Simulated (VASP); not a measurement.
Wanted: the native input for a VASP 6.6.1 run.

```yaml
Task: electric field gradients
Functional: LDA
Potentials_or_basis: VASP PAW LDA potentials, release 64 (In_d)
Cutoff: 520 eV
k_mesh: 12 × 12 × 14
Occupations: fermi-dirac, width 0.05 eV
Spin: no spin polarisation
Dipole_correction: no
Further_INCAR_settings: ALGO = Normal; EDIFF = 1e-08; NBANDS = 12; ISYM = 0
```

The structure of In lies in POSCAR:

```
In
1.0
   -1.6315525314      1.6315525314      2.4821691634
    1.6315525314     -1.6315525314      2.4821691634
    1.6315525314      1.6315525314     -2.4821691634
In
1
Direct
    0.0000000000      0.0000000000      0.0000000000
```

One way to write it, as run:

INCAR

```
SYSTEM = In
PREC = Accurate ; ENCUT = 520
EDIFF = 1E-8 ; ISMEAR = -1
SIGMA = 0.05 ; LREAL = .False.
LASPH = .True. ; NELM = 80
ALGO = Normal ; ISIF = 2
LWAVE = .False. ; LCHARG = .False.
LEFG = .True. ; ISYM = 0
NBANDS = 12
```

KPOINTS

```
regular mesh
0
Gamma
  12 12 14
  0 0 0
```

Potentials or basis: VASP PAW LDA potentials, release 64 (In_d).

The run is started by

```sh
$ cat potpaw_LDA.64/In_d/POTCAR > POTCAR
$ mpirun -np 1 vasp_std > vasp.out
```

Results of the run:

| Item | Value |
| --- | --- |
| Pressure | -2.9 GPa |
| Band gap on the k mesh | zero (an odd number of electrons rules out a gap without spin polarisation) |
| Largest electric field gradient by atom | In +18.5 V/Å² |

Caveat: without QUAD_EFG the Cq values of the log hold for a quadrupole moment of 1 mb, not for the nuclei; spin-orbit coupling is left out, which moves the levels of the heavy elements.

Wall time 2.2 min on 1 thread of Intel(R) Xeon(R) 6975P-C (Granite Rapids), on a shared host, peak memory 0.39 GiB.
